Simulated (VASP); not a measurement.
Runs of VASP 6.6.1 on HCl. The structure is that of space group Fm-3m (No. 225), or close to it. The cells are those of the table. 

| task | cell | k mesh | smearing | gap on the mesh (eV) | pressure (GPa) | relaxed volume (Å³/atom) |
| --- | --- | --- | --- | --- | --- | --- |
| single point | a = 3.142 Å, angles 60.0°, 2 atoms | 16 × 16 × 16 | gaussian 0.1 eV | none | -0.2 | - |
| single point | a = 3.142 Å, angles 60.0°, 2 atoms | 18 × 18 × 18 | fermi-dirac 0.05 eV | none | -0.1 | - |
| relaxation of cell and atoms | relaxed from a = 3.871 Å, angles 60.0°, 2 atoms | 6 × 6 × 6 | gaussian 0.1 eV | none | 0.0 | 11.07 |
| single point | a = 3.151 Å, angles 60.0°, 2 atoms | 6 × 6 × 6 | gaussian 0.1 eV | none | -0.1 | - |
| relaxation of cell and atoms | relaxed from a = 3.151 Å, angles 60.0°, 2 atoms | 16 × 16 × 16 | gaussian 0.1 eV | none | 0.0 | (a) |

Alike in all rows: level PBEsol; potentials or basis VASP PAW PBE potentials, release 64 (H, Cl); no spin polarisation; cutoff (eV) 500.

Question: Estimate the missing entries.

Answer: (a) 10.94.

Caveats: some runs use coarse meshes; the PAW data sets were made with another functional, which shifts forces and pressure a little; the volume moved by over 15 % at a fixed basis, so the end points are rough (at least some runs).

A gap of «none» marks levels without a gap at the run's occupations.

Wall times with 2 atoms in the input: PBEsol single point (3 runs), 3.9 to 15 s each; PBEsol cell relaxation (2 runs), 23 to 40 s each. They ran on one MPI rank of Intel Xeon (Emerald Rapids) or Intel Xeon 8481C. Launch command: `mpirun -np 1 vasp_std > vasp.out`. Each time covers all that its run computed. The hosts were shared with other jobs.
